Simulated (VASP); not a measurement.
# TiB (Pm-3m) in VASP: further runs

Runs on TiB. Level: PBE. Tasks: relaxation of cell and atoms, single point.

All numbers are computed with VASP 6.6.1; they aren't measurements. Logs are shortened: lines on timing, memory, paths and dates and some standing lists are left out, and cuts for length are marked.

## (1) The cell of the first run

It takes space group Pm-3m (No. 221, cubic). Conventional cell: a = 2.420 Å, b = 2.420 Å, c = 2.420 Å, α = 90.00°, β = 90.00°, γ = 90.00°. Within 2.8 Å of Ti (site symmetry m-3m) lie 8 B at 2.10 Å and 6 Ti at 2.42 Å. B (site symmetry m-3m) has 8 Ti at 2.10 Å and 6 B at 2.42 Å within 2.8 Å.

## (2) Relaxation of cell and atoms, PBE

The input, INCAR:

```
PREC = Accurate
ENCUT = 500
EDIFF = 1E-7
ISMEAR = -1
SIGMA = 0.05
LREAL = F
LASPH = T
NELM = 120
ALGO = Normal
ISIF = 3
LWAVE = F
LCHARG = F
GGA = PE
IBRION = 2
NSW = 80
EDIFFG = -0.03
GGA_COMPAT = F
NELMIN = 4
```

The input, KPOINTS:

```
regular mesh
0
Gamma
  8 8 8
```

The input, POSCAR:

```
TiB
1.0
    2.4200000000      0.0000000000      0.0000000000
    0.0000000000      2.4200000000      0.0000000000
    0.0000000000      0.0000000000      2.4200000000
Ti B
1 1
Direct
    0.0000000000      0.0000000000      0.0000000000
    0.5000000000      0.5000000000      0.5000000000
```

Potentials or basis: VASP PAW PBE potentials, release 64 (Ti_sv, B).

Run with:

```
$ cat potpaw_PBE.64/Ti_sv/POTCAR potpaw_PBE.64/B/POTCAR > POTCAR
$ mpirun -np 1 vasp_std > vasp.out
```

OUTCAR:

```text
PREC = Accurate
   ENCUT = 500
   EDIFF = 1E-7
   ISMEAR = -1
   LREAL = F
   LASPH = T
   NELM = 120
   ISIF = 3
   GGA = PE
   IBRION = 2
   NSW = 80
   EDIFFG = -0.03
   NELMIN = 4

 ion  position               nearest neighbor table
   1  0.000  0.000  0.000-   2 2.10   2 2.10   2 2.10   2 2.10   2 2.10   2 2.10   2 2.10   2 2.10

   2  0.500  0.500  0.500-   1 2.10   1 2.10   1 2.10   1 2.10   1 2.10   1 2.10   1 2.10   1 2.10

  LATTYP: Found a simple cubic cell.
 ALAT       =     2.4200000000

  Lattice vectors:

 A1 = (   2.4200000000,   0.0000000000,   0.0000000000)
 A2 = (   0.0000000000,   2.4200000000,   0.0000000000)
 A3 = (   0.0000000000,   0.0000000000,   2.4200000000)

Analysis of symmetry for initial positions (statically):
=====================================================================
 Subroutine PRICEL returns:
 Original cell was already a primitive cell.

 Routine SETGRP: Setting up the symmetry group for a
 simple cubic supercell.

 Subroutine GETGRP returns: Found 48 space group operations
 (whereof 48 operations were pure point group operations)
 out of a pool of 48 trial point group operations.

The static configuration has the point symmetry O_h .

Analysis of symmetry for dynamics (positions and initial velocities):
=====================================================================
 Subroutine PRICEL returns:
 Original cell was already a primitive cell.

 Routine SETGRP: Setting up the symmetry group for a
 simple cubic supercell.

 Subroutine GETGRP returns: Found 48 space group operations
 (whereof 48 operations were pure point group operations)
 out of a pool of 48 trial point group operations.

The dynamic configuration has the point symmetry O_h .

 Subroutine INISYM returns: Found 48 space group operations
 (whereof 48 operations are pure point group operations),
 and found     1 'primitive' translations

----------------------------------------------------------------------------------------

                                     Primitive cell

  volume of cell :      14.1725

  direct lattice vectors                    reciprocal lattice vectors
     2.420000000  0.000000000  0.000000000     0.413223140  0.000000000  0.000000000
     0.000000000  2.420000000  0.000000000     0.000000000  0.413223140  0.000000000
     0.000000000  0.000000000  2.420000000     0.000000000  0.000000000  0.413223140

  length of vectors
     2.420000000  2.420000000  2.420000000     0.413223140  0.413223140  0.413223140

  position of ions in fractional coordinates (direct lattice)
     0.000000000  0.000000000  0.000000000
     0.500000000  0.500000000  0.500000000

  ion indices of the primitive-cell ions
   primitive index   ion index
                 1           1
                 2           2

----------------------------------------------------------------------------------------

 KPOINTS: regular mesh

Automatic generation of k-mesh.
 Grid dimensions read from file:
 generate k-points for:    8    8    8

 Generating k-lattice:

  Cartesian coordinates                     Fractional coordinates (reciprocal lattice)
     0.051652893  0.000000000  0.000000000     0.125000000  0.000000000  0.000000000
     0.000000000  0.051652893  0.000000000     0.000000000  0.125000000  0.000000000
     0.000000000  0.000000000  0.051652893     0.000000000  0.000000000  0.125000000

  Length of vectors
     0.051652893  0.051652893  0.051652893

  Shift w.r.t. Gamma in fractional coordinates (k-lattice)
     0.000000000  0.000000000  0.000000000

 Subroutine IBZKPT returns following result:
 ===========================================

 Found     35 irreducible k-points:

 Following reciprocal coordinates:
            Coordinates               Weight
  0.000000  0.000000  0.000000      1.000000
  0.125000  0.000000  0.000000      6.000000
  0.250000  0.000000  0.000000      6.000000
  0.375000  0.000000  0.000000      6.000000
  0.500000  0.000000  0.000000      3.000000
  0.125000  0.125000  0.000000     12.000000
[... 16 lines left out ...]
  0.375000  0.375000  0.125000     24.000000
  0.500000  0.375000  0.125000     24.000000
 [... further k-points ...]
   k-points           NKPTS =     35   k-points in BZ     NKDIM =     35   number of bands    NBANDS=     11
   number of dos      NEDOS =    301   number of ions     NIONS =      2
   total plane-waves  NPLWV =   5832
   dimension x,y,z NGX =    18 NGY =   18 NGZ =   18
   dimension x,y,z NGXF=    36 NGYF=   36 NGZF=   36
   ions per type =               1   1
   NGX,Y,Z   is equivalent  to a cutoff of  12.37, 12.37, 12.37 a.u.
   NGXF,Y,Z  is equivalent  to a cutoff of  24.73, 24.73, 24.73 a.u.
 SYSTEM =  unknown system
   PREC   = accura    normal or accurate (medium, high low for compatibility)
   ISTART =      0    job   : 0-new  1-cont  2-samecut
   ICHARG =      2    charge: 1-file 2-atom 10-const
   ISPIN  =      1    spin polarized calculation?
   LNONCOLLINEAR =      F non collinear calculations
   LSORBIT =      F    spin-orbit coupling
   LASPH  =      T    aspherical Exc in radial PAW
   ENCUT  =  500.0 eV  36.75 Ry    6.06 a.u.   4.41  4.41  4.41*2*pi/ulx,y,z
   NELM   =    120;   NELMIN=  4; NELMDL= -5     # of ELM steps
   EDIFF  = 0.1E-06   stopping-criterion for ELM
   LREAL  =      F    real-space projection
   EDIFFG = -.3E-01   stopping-criterion for IOM
   NSW    =     80    number of steps for IOM
   IBRION =      2    ionic relax: 0-MD 1-quasi-New 2-CG
   NFREE  =      1    steps in history (QN), initial steepest desc. (CG)
   ISIF   =      3    stress and relaxation
   ISYM   =      2    0-nonsym 1-usesym 2-fastsym
   POTIM  = 0.5000    time-step for ionic-motion
   TEBEG  =    0.0;   TEEND  =   0.0 temperature during run
   PSTRESS=    0.0 pullay stress
   NELECT =      15.0000    total number of electrons
   NUPDOWN=      -1.0000    fix difference up-down
   EMIN   =  10.00;   EMAX   =-10.00  energy-range for DOS
   EFERMI =   0.00;   METHOD = LEGACY
   ISMEAR =    -1;   SIGMA  =   0.05  broadening in eV -4-tet -1-fermi 0-gaus
   EFERMI_NEDOS =   21; number of points for ismear=-14 and -15
   IALGO  =     38    algorithm
   IMIX   =      4    mixing-type and parameters
     AMIX     =   0.40;   BMIX     =  1.00
     AMIX_MAG =   1.60;   BMIX_MAG =  1.00
  volume/ion in A,a.u.               =       7.09        47.82
  Fermi-wavevector in a.u.,A,eV,Ry     =   1.668360  3.152744 37.870818  2.783427
  Thomas-Fermi vector in A             =   2.754221
   LORBIT       =      0    0 simple, 1 ext, 2 COOP (PROOUT), +10 PAW based schemes
   GGA     = PE    functional components
   LHFCALC =     F    Hartree Fock is set to
   AEXX    =    0.0000 exact exchange contribution
   IVDW    =     0    specifies the selected vdW correction
   LEPSILON=     F    determine dielectric tensor
   LRPA    =     F    only Hartree local field effects (RPA)
 conjugate gradient relaxation of ions
 non-spin polarized calculation
  energy-cutoff  :      500.00
  volume of cell :       14.17
 maximum number of plane-waves:       368
 NGX is ok and might be reduce to    18
   NGX =  9   NGY =  9   NGZ =  9

--------------------------------------- Ionic step        1  -------------------------------------------

 number of electron      14.9999998 magnetization

 Free energy of the ion-electron system (eV)
  ---------------------------------------------------
  ext. energy  EPLUGINS =         0.00000000
  ---------------------------------------------------
  free energy    TOTEN  =       -11.70554672 eV

  energy without entropy =      -11.68195853  energy(sigma->0) =      -11.69375262

 E-fermi :  15.0622     XC(G=0): -14.5185

 val. band max:       15.0616122906   @ k =   0.5000   0.3750   0.1250
 cond. band min:      15.0978867115   @ k =   0.3750   0.3750   0.1250
 fundamental gap:      0.0362744209
 Fermi energy:        15.0622475028

 k-point     1 :       0.0000    0.0000    0.0000
  band No.  band energies     occupation
      1     -41.2755      2.00000
      2     -16.5925      2.00000
      3     -16.5925      2.00000
      4     -16.5925      2.00000
      5       2.2263      2.00000
      6      11.8749      2.00000
      7      11.8749      2.00000
      8      19.4026      0.00000
      9      19.4026      0.00000
     10      19.4026      0.00000
     11      19.7358      0.00000

 k-point     2 :       0.1250    0.0000    0.0000
  band No.  band energies     occupation
      1     -41.2251      2.00000
      2     -16.9368      2.00000
      3     -16.5590      2.00000
      4     -16.5590      2.00000
      5       2.7006      2.00000
      6      11.9005      2.00000
      7      12.0707      2.00000
      8      17.4506      0.00000
      9      17.4506      0.00000
     10      19.1445      0.00000
     11      19.7967      0.00000
[... 438 lines left out ...]
 POSITION                                       TOTAL-FORCE (eV/Angst)
 -----------------------------------------------------------------------------------
      0.00000      0.00000      0.00000         0.000000      0.000000      0.000000
      1.39920      1.39920      1.39920        -0.000000     -0.000000      0.000000
 -----------------------------------------------------------------------------------
    total drift:                                0.000000     -0.000000      0.000000

  FREE ENERGIE OF THE ION-ELECTRON SYSTEM (eV)
  ---------------------------------------------------
  free  energy   TOTEN  =       -14.5272409382 eV

  energy  without entropy=      -14.5008336167  energy(sigma->0) =      -14.51403728

--------------------------------------- Ionic step        5  -------------------------------------------

 number of electron      15.0000011 magnetization

 Free energy of the ion-electron system (eV)
  ---------------------------------------------------
  ext. energy  EPLUGINS =         0.00000000
  ---------------------------------------------------
  free energy    TOTEN  =       -14.52902502 eV

  energy without entropy =      -14.50292964  energy(sigma->0) =      -14.51597733

 E-fermi :   9.4833     XC(G=0): -12.3435

 val. band max:        9.4824583080   @ k =   0.3750   0.1250   0.0000
 cond. band min:       9.5145508547   @ k =   0.3750   0.3750   0.1250
 fundamental gap:      0.0320925467
 Fermi energy:         9.4833039733

 k-point     1 :       0.0000    0.0000    0.0000
  band No.  band energies     occupation
      1     -47.2527      2.00000
      2     -23.2618      2.00000
      3     -23.2618      2.00000
      4     -23.2618      2.00000
      5      -1.4814      2.00000
      6       7.8098      2.00000
      7       7.8098      2.00000
      8      12.4067      0.00000
      9      12.4067      0.00000
     10      12.4139      0.00000
     11      12.4139      0.00000

 k-point     2 :       0.1250    0.0000    0.0000
  band No.  band energies     occupation
      1     -47.2419      2.00000
      2     -23.3511      2.00000
      3     -23.2534      2.00000
      4     -23.2534      2.00000
      5      -1.1780      2.00000
      6       7.5833      2.00000
      7       7.9277      2.00000
      8      11.0905      0.00000
      9      11.0905      0.00000
     10      12.1523      0.00000
     11      12.4385      0.00000
[... 330 lines left out ...]
 POSITION                                       TOTAL-FORCE (eV/Angst)
 -----------------------------------------------------------------------------------
      0.00000      0.00000      0.00000         0.000000      0.000000      0.000000
      1.39342      1.39342      1.39342        -0.000000     -0.000000      0.000000
 -----------------------------------------------------------------------------------
    total drift:                                0.000000     -0.000000     -0.000000

  FREE ENERGIE OF THE ION-ELECTRON SYSTEM (eV)
  ---------------------------------------------------
  free  energy   TOTEN  =       -14.5290250162 eV

  energy  without entropy=      -14.5029296388  energy(sigma->0) =      -14.51597733

 reached required accuracy - stopping structural energy minimisation
```

It took 28 s on 1 thread of Intel Xeon 8481C, shared host; peak memory 0.12 GiB.

What came out:

| Property | Result |
| --- | --- |
| Free energy | -14.5290 eV |
| Relaxed volume | 10.82 Å³/atom |
| Relaxed cell | a = 2.787 Å, b = 2.787 Å, c = 2.787 Å, α = 90.00°, β = 90.00°, γ = 90.00° |
| Space group after relaxing (to 0.1 Å) | Pm-3m (No. 221) |
| Energy gained by relaxing | 1411.7 meV/atom |
| Ionic steps | 5 |
| Pressure after relaxing | 0.0 GPa |
| Band gap on the k mesh | zero (an odd number of electrons rules out a gap without spin polarisation) |

Step by step:
```
step  energy change (eV)  largest force (eV/Å)  pressure (GPa)  volume (Å³)
   1              0.0000                0.0000          170.15        14.17
   2             -0.5458                0.0000          -34.18        35.89
   3             -2.8099                0.0000           -5.71        22.39
   4             -2.8217                0.0000           -2.16        21.91
   5             -2.8235                0.0000            0.04        21.64
```

Final structure:
```
Ti B
1.0
     2.78684    0.00000    0.00000
     0.00000    2.78684    0.00000
     0.00000    0.00000    2.78684
Ti B
1 1
Direct
  0.00000 0.00000 0.00000
  0.50000 0.50000 0.50000
```

Caveat: the volume moved by over 15 % at a fixed basis, so the end points are rough; an odd number of electrons without spin polarisation forces a metal; a magnetic or distorted state may lie lower.

## (3) Single point, PBE

This run uses another cell than the first one, of 10.86 Å³/atom.

The input, INCAR:

```
SYSTEM = TiB
PREC = Accurate
ENCUT = 500
EDIFF = 1E-6
ISMEAR = -1
SIGMA = 0.05
LREAL = .FALSE.
LASPH = .TRUE.
NELM = 120
ALGO = Normal
ISIF = 2
LWAVE = .FALSE.
LCHARG = .FALSE.
GGA = PE
NBANDS = 14
GGA_COMPAT = .FALSE.
```

The input, KPOINTS:

```
regular mesh
0
G
  8 8 8
  0 0 0
```

The input, POSCAR:

```
TiB
1.0
    2.7899839961      0.0000000000      0.0000000000
    0.0000000000      2.7899839961      0.0000000000
    0.0000000000      0.0000000000      2.7899839961
Ti B
1 1
Direct
    0.0000000000      0.0000000000      0.0000000000
    0.5000000000      0.5000000000      0.5000000000
```

Potentials or basis: VASP PAW PBE potentials, release 64 (Ti_sv, B).

Run with:

```
$ cat potpaw_PBE.64/Ti_sv/POTCAR potpaw_PBE.64/B/POTCAR > POTCAR
$ mpirun -np 1 vasp_std > vasp.out
```

It took 5.7 s on 1 thread of Intel Xeon 8481C, shared host; peak memory 0.13 GiB.

The run converged. Its results:

```
Free energy            : -14.5541 eV
Pressure               : 0.0 GPa
Band gap on the k mesh : zero (an odd number of electrons rules out a gap without spin polarisation)
```

Levels at points of the mesh, in eV from the Fermi level:
| k point | band 3 | band 4 | band 5 | band 6 | band 7 | band 8 | band 9 | band 10 | band 11 | band 12 |
| --- | --- | --- | --- | --- | --- | --- | --- | --- | --- | --- |
| (0.00, 0.00, 0.00) | -32.75 | -32.75 | -10.97 | -1.66 | -1.66 | 2.91 | 2.91 | 2.91 | 2.92 | 2.92 |
| (0.50, 0.00, 0.00) | -32.69 | -32.69 | -7.31 | -6.11 | -0.76 | -0.41 | -0.41 | 3.13 | 4.20 | 7.70 |
| (0.50, 0.50, 0.00) | -33.24 | -32.64 | -7.09 | -2.71 | -2.71 | -0.90 | 1.47 | 1.47 | 4.08 | 4.82 |
| (0.50, 0.50, 0.50) | -33.15 | -33.15 | -4.77 | -4.77 | -4.77 | -1.93 | 4.18 | 4.18 | 7.20 | 7.20 |

Caveat: an odd number of electrons without spin polarisation forces a metal; a magnetic or distorted state may lie lower.

The gap in the log of VASP goes by the Fermi energy; the results here count the filled bands.